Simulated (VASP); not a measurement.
# SnSO in VASP: single point with HSE06

Aim: the single point of SnSO with HSE06.

All numbers are computed with VASP 6.6.1; they aren't measurements. Logs are shortened: lines on timing, memory, paths and dates and some standing lists are left out, and cuts for length are marked.

**1. The cell of the first run**

The cell holds a slab with vacuum, 3 atoms: a = 3.444 Å, b = 3.444 Å, c = 29.111 Å, α = 90.00°, β = 90.00°, γ = 120.00°.

**2. Single point, HSE06 (strain +0.5%)**

Input file POSCAR:

```
SnSO
1.0
    3.4444061748      0.0000000000      0.0000000000
   -1.7222030874      2.9829432484      0.0000000000
    0.0000000000      0.0000000000     29.1107887816
Sn O S
1 1 1
Direct
    0.0000000000      0.0000000000      0.3160443340
    0.3333333333      0.6666666667      0.3474248280
    0.6666666667      0.3333333333      0.2640220236
```

Input file INCAR.step1:

```
SYSTEM = SnSO
PREC = Accurate
ENCUT = 520
EDIFF = 1E-5
ISMEAR = 0
SIGMA = 0.01
LREAL = .False.
LASPH = .True.
NELM = 80
ALGO = Normal
ISIF = 2
LWAVE = .True.
LCHARG = .False.
LDIPOL = .True.
IDIPOL = 3
DIPOL = 0.5 0.5 0.309
GGA = PE
NBANDS = 20
```

Input file INCAR.step2:

```
SYSTEM = SnSO
PREC = Accurate
ENCUT = 520
EDIFF = 1E-6
ISMEAR = 0
SIGMA = 0.01
LREAL = .False.
LASPH = .True.
NELM = 80
ALGO = Normal
ISIF = 2
LWAVE = .False.
LCHARG = .False.
LDIPOL = .True.
IDIPOL = 3
DIPOL = 0.5 0.5 0.309
GGA = PE
LHFCALC = .True.
HFSCREEN = 0.2079
PRECFOCK = Normal
ISTART = 1
NBANDS = 20
```

Input file KPOINTS:

```
Automatic mesh
0
Gamma
  6 6 1
  0 0 0
```

Potentials or basis: VASP PAW PBE potentials, release 64 (Sn_d, O, S).

On the command line:

```
$ cat potpaw_PBE.64/Sn_d/POTCAR potpaw_PBE.64/O/POTCAR potpaw_PBE.64/S/POTCAR > POTCAR
$ cp INCAR.step1 INCAR
$ mpirun -np 1 vasp_std > vasp.out
$ cp INCAR.step2 INCAR
$ mpirun -np 1 vasp_std > vasp.out
```

OUTCAR:

```text
SYSTEM = SnSO
   PREC = Accurate
   ENCUT = 520
   EDIFF = 1E-6
   ISMEAR = 0
   LREAL = .False.
   LASPH = .True.
   NELM = 80
   ISIF = 2
   GGA = PE
   LHFCALC = .True.
   HFSCREEN = 0.2079
   PRECFOCK = Normal
   ISTART = 1

 ion  position               nearest neighbor table
   1  0.000  0.000  0.316-   2 2.19   2 2.19   2 2.19   3 2.50   3 2.50   3 2.50
   2  0.333  0.667  0.347-   1 2.19   1 2.19   1 2.19
   3  0.667  0.333  0.264-   1 2.50   1 2.50   1 2.50

  LATTYP: Found a hexagonal cell.
 ALAT       =     3.4444061748
 C/A-ratio  =     8.4516132257

  Lattice vectors:

 A1 = (   3.4444061748,   0.0000000000,   0.0000000000)
 A2 = (  -1.7222030874,   2.9829432484,   0.0000000000)
 A3 = (   0.0000000000,   0.0000000000,  29.1107887816)

Analysis of symmetry for initial positions (statically):
=====================================================================
 Subroutine PRICEL returns:
 Original cell was already a primitive cell.

 Routine SETGRP: Setting up the symmetry group for a
 hexagonal supercell.

 Subroutine GETGRP returns: Found  6 space group operations
 (whereof  6 operations were pure point group operations)
 out of a pool of 24 trial point group operations.

The static configuration has the point symmetry C_3v.

Analysis of symmetry for dynamics (positions and initial velocities):
=====================================================================
 Subroutine PRICEL returns:
 Original cell was already a primitive cell.

 Routine SETGRP: Setting up the symmetry group for a
 hexagonal supercell.

 Subroutine GETGRP returns: Found  6 space group operations
 (whereof  6 operations were pure point group operations)
 out of a pool of 24 trial point group operations.

The dynamic configuration has the point symmetry C_3v.

 Subroutine INISYM returns: Found  6 space group operations
 (whereof  6 operations are pure point group operations),
 and found     1 'primitive' translations

----------------------------------------------------------------------------------------

                                     Primitive cell

  volume of cell :     299.0979

  direct lattice vectors                    reciprocal lattice vectors
     3.444406175  0.000000000  0.000000000     0.290325806  0.167619682  0.000000000
    -1.722203087  2.982943248  0.000000000     0.000000000  0.335239365  0.000000000
     0.000000000  0.000000000 29.110788782     0.000000000  0.000000000  0.034351525

  length of vectors
     3.444406175  3.444406175 29.110788782     0.335239365  0.335239365  0.034351525

  position of ions in fractional coordinates (direct lattice)
     0.000000000  0.000000000  0.316044334
     0.333333333  0.666666667  0.347424828
     0.666666667  0.333333333  0.264022024

  ion indices of the primitive-cell ions
   primitive index   ion index
                 1           1
                 2           2
                 3           3

----------------------------------------------------------------------------------------

 KPOINTS: Automatic mesh

Automatic generation of k-mesh.
 Grid dimensions read from file:
 generate k-points for:    6    6    1

 Generating k-lattice:

  Cartesian coordinates                     Fractional coordinates (reciprocal lattice)
     0.048387634  0.027936614  0.000000000     0.166666667  0.000000000  0.000000000
     0.000000000  0.055873227  0.000000000     0.000000000  0.166666667  0.000000000
     0.000000000  0.000000000  0.034351525     0.000000000  0.000000000  1.000000000

  Length of vectors
     0.055873227  0.055873227  0.034351525

  Shift w.r.t. Gamma in fractional coordinates (k-lattice)
     0.000000000  0.000000000  0.000000000

 Subroutine IBZKPT returns following result:
 ===========================================

 Found      7 irreducible k-points:

 Following reciprocal coordinates:
            Coordinates               Weight
  0.000000  0.000000  0.000000      1.000000
  0.166667 -0.000000  0.000000      6.000000
  0.333333 -0.000000  0.000000      6.000000
  0.500000 -0.000000  0.000000      3.000000
  0.166667  0.166667  0.000000      6.000000
  0.333333  0.166667  0.000000     12.000000
  0.333333  0.333333  0.000000      2.000000
   k-points           NKPTS =      7   k-points in BZ     NKDIM =     36   number of bands    NBANDS=     20
   number of dos      NEDOS =    301   number of ions     NIONS =      3
   total plane-waves  NPLWV = 175616
   dimension x,y,z NGX =    28 NGY =   28 NGZ =  224
   dimension x,y,z NGXF=    56 NGYF=   56 NGZF=  448
   ions per type =               1   1   1
   NGX,Y,Z   is equivalent  to a cutoff of  13.51, 13.51, 12.79 a.u.
   NGXF,Y,Z  is equivalent  to a cutoff of  27.03, 27.03, 25.58 a.u.
 SYSTEM =  SnSO
   PREC   = accura    normal or accurate (medium, high low for compatibility)
   ISTART =      1    job   : 0-new  1-cont  2-samecut
   ICHARG =      0    charge: 1-file 2-atom 10-const
   ISPIN  =      1    spin polarized calculation?
   LNONCOLLINEAR =      F non collinear calculations
   LSORBIT =      F    spin-orbit coupling
   LASPH  =      T    aspherical Exc in radial PAW
   ENCUT  =  520.0 eV  38.22 Ry    6.18 a.u.   6.40  6.40 54.13*2*pi/ulx,y,z
   NELM   =     80;   NELMIN=  2; NELMDL=  0     # of ELM steps
   EDIFF  = 0.1E-05   stopping-criterion for ELM
   LREAL  =      F    real-space projection
   EDIFFG = 0.1E-04   stopping-criterion for IOM
   NSW    =      0    number of steps for IOM
   IBRION =     -1    ionic relax: 0-MD 1-quasi-New 2-CG
   NFREE  =      0    steps in history (QN), initial steepest desc. (CG)
   ISIF   =      2    stress and relaxation
   ISYM   =      3    0-nonsym 1-usesym 2-fastsym
   POTIM  = 0.5000    time-step for ionic-motion
   TEBEG  =    0.0;   TEEND  =   0.0 temperature during run
   PSTRESS=    0.0 pullay stress
   NELECT =      26.0000    total number of electrons
   NUPDOWN=      -1.0000    fix difference up-down
   EMIN   =  10.00;   EMAX   =-10.00  energy-range for DOS
   EFERMI =   0.00;   METHOD = LEGACY
   ISMEAR =     0;   SIGMA  =   0.01  broadening in eV -4-tet -1-fermi 0-gaus
   EFERMI_NEDOS =   21; number of points for ismear=-14 and -15
   IALGO  =     38    algorithm
   IMIX   =      1    mixing-type and parameters
     AMIX     =   0.40;   BMIX     =  1.00
     AMIX_MAG =   1.60;   BMIX_MAG =  1.00
  volume/ion in A,a.u.               =      99.70       672.80
  Fermi-wavevector in a.u.,A,eV,Ry     =   0.725206  1.370441  7.155631  0.525924
  Thomas-Fermi vector in A             =   1.815870
   LORBIT       =      0    0 simple, 1 ext, 2 COOP (PROOUT), +10 PAW based schemes
   GGA     = PE    functional components
   LHFCALC =     T    Hartree Fock is set to
   PRECFOCK=normal    Normal, Fast or Accurate (Low or Medium for compatibility)
   ENCUT4O =  -1.0   cutoff for four orbital integrals eV
   NKREDX  =     1    reduce k-point grid by
   NKREDY  =     1    reduce k-point grid by
   NKREDZ  =     1    reduce k-point grid by
   AEXX    =    0.2500 exact exchange contribution
   HFSCREEN=    0.2079 screening length (either q_TF or 0.3 A-1)
   HFSCREENC=   0.2079 screening length for correlation (either q_TF or 0.3 A-1)
   ENCUTFOCK=  -1.0 apply spherical cutoff to Coloumb kernel
   IVDW    =     0    specifies the selected vdW correction
   LEPSILON=     F    determine dielectric tensor
   LRPA    =     F    only Hartree local field effects (RPA)
 non-spin polarized calculation
 Gauss-broadening in eV      SIGMA  =   0.01
  energy-cutoff  :      520.00
  volume of cell :      299.10
 maximum number of plane-waves:      8131
 NGX is ok and might be reduce to    28
  NGX = 20; NGY = 20; NGZ =180

 number of electron      26.0000004 magnetization

 dipolmoment           0.000000      0.000000     -0.000187 electrons x Angstroem

 Free energy of the ion-electron system (eV)
  ---------------------------------------------------
  ext. energy  EPLUGINS =         0.00000000
  ---------------------------------------------------
  free energy    TOTEN  =       -19.06600893 eV

  energy without entropy =      -19.06600893  energy(sigma->0) =      -19.06600893

 E-fermi :  -4.7822     XC(G=0):  -1.8176

 val. band max:       -4.8696610447   @ k =   0.0000   0.0000   0.0000
 cond. band min:      -3.0682443502   @ k =   0.0000   0.0000   0.0000
 fundamental gap:      1.8014166945
 Fermi energy:        -4.7822221874

 k-point     1 :       0.0000    0.0000    0.0000
  band No.  band energies     occupation
      1     -28.1162      2.00000
      2     -28.0564      2.00000
      3     -28.0564      2.00000
      4     -27.9343      2.00000
      5     -27.9343      2.00000
      6     -25.1010      2.00000
[... 12 lines left out ...]
     19       2.4545      0.00000
     20       3.0120      0.00000

 k-point     2 :       0.1667   -0.0000    0.0000
  band No.  band energies     occupation
      1     -28.1964      2.00000
      2     -28.0361      2.00000
      3     -28.0342      2.00000
      4     -27.9471      2.00000
      5     -27.9244      2.00000
      6     -24.8763      2.00000
[... 12 lines left out ...]
     19       2.8927      0.00000
     20       3.3085      0.00000

 k-point     3 :       0.3333   -0.0000    0.0000
  band No.  band energies     occupation
      1     -28.3621      2.00000
      2     -28.0193      2.00000
      3     -28.0044      2.00000
      4     -27.9402      2.00000
      5     -27.8797      2.00000
      6     -24.3882      2.00000
[... 12 lines left out ...]
     19       4.1810      0.00000
     20       4.2833      0.00000

 k-point     4 :       0.5000   -0.0000    0.0000
  band No.  band energies     occupation
      1     -28.4398      2.00000
      2     -28.0192      2.00000
      3     -28.0109      2.00000
      4     -27.9160      2.00000
      5     -27.8484      2.00000
      6     -24.1176      2.00000
[... 12 lines left out ...]
     19       5.2173      0.00000
     20       5.8243      0.00000

 k-point     5 :       0.1667    0.1667    0.0000
  band No.  band energies     occupation
      1     -28.3009      2.00000
      2     -28.0502      2.00000
      3     -27.9892      2.00000
      4     -27.9592      2.00000
      5     -27.8942      2.00000
      6     -24.5119      2.00000
[... 12 lines left out ...]
     19       3.7598      0.00000
     20       4.0846      0.00000

 k-point     6 :       0.3333    0.1667    0.0000
  band No.  band energies     occupation
      1     -28.3936      2.00000
      2     -28.0599      2.00000
      3     -27.9856      2.00000
      4     -27.9336      2.00000
      5     -27.8737      2.00000
      6     -24.1030      2.00000
[... 12 lines left out ...]
     19       4.8965      0.00000
     20       5.3080      0.00000

 k-point     7 :       0.3333    0.3333    0.0000
  band No.  band energies     occupation
      1     -28.3766      2.00000
      2     -28.1065      2.00000
      3     -27.9412      2.00000
      4     -27.9396      2.00000
      5     -27.9096      2.00000
      6     -23.9423      2.00000
[... 12 lines left out ...]
     19       6.2049      0.00000
     20       6.5092      0.00000

------------------------ aborting loop because EDIFF is reached ----------------------------------------

 vacuum level on the upper side and lower side of the slab       (xc-potential included)        -0.041         0.001

  FORCE on cell =-STRESS in cart. coord.  units (eV):
  Direction    XX          YY          ZZ          XY          YZ          ZX
  --------------------------------------------------------------------------------------
  -------------------------------------------------------------------------------------
  Total       -0.8559653     -0.8559653     -0.4228083      0.0000000     -0.0000000      0.0000000
  in kB       -4.5851486     -4.5851486     -2.2648570      0.0000000     -0.0000000      0.0000000
  external PRESSURE =      -3.8117180 kB  Pullay stress =       0.0000000 kB

 VOLUME and BASIS-vectors are now :
 -----------------------------------------------------------------------------
  energy-cutoff  :      520.00
  volume of cell :      299.10
      direct lattice vectors                 reciprocal lattice vectors
     3.444406175  0.000000000  0.000000000     0.290325806  0.167619682  0.000000000
    -1.722203087  2.982943248  0.000000000     0.000000000  0.335239365  0.000000000
     0.000000000  0.000000000 29.110788782     0.000000000  0.000000000  0.034351525

 POSITION                                       TOTAL-FORCE (eV/Angst)
 -----------------------------------------------------------------------------------
      0.00000      0.00000      9.20030         0.000000     -0.000000     -0.098128
     -0.00000      1.98863     10.11381        -0.000000      0.000000     -0.098991
      1.72220      0.99431      7.68589        -0.000000      0.000000      0.197119
 -----------------------------------------------------------------------------------
    total drift:                               -0.000011     -0.000001     -0.001000

  FREE ENERGIE OF THE ION-ELECTRON SYSTEM (eV)
  ---------------------------------------------------
  free  energy   TOTEN  =       -19.0660089303 eV

  energy  without entropy=      -19.0660089303  energy(sigma->0) =      -19.06600893

 vacuum level on the upper side and lower side of the slab         2.032         2.077
```

Wall time 54 min (1 thread of AMD EPYC, shared host); peak memory 0.57 GiB.

What came out:

```
Free energy            : -19.0660 eV
Largest force          : 0.197 eV/Å
Band gap on the k mesh : 1.80 eV
```

Forces in eV/Å, atoms in the order of the input:
```
Sn   0.000  0.000 -0.098
O    0.000  0.000 -0.099
S    0.000  0.000  0.197
```

Caveat: the cell differs from its parent crystal (strain +0.5%); the PAW data sets were made with another functional, which shifts forces and pressure a little; spin-orbit coupling is left out, which moves the levels of the heavy elements.
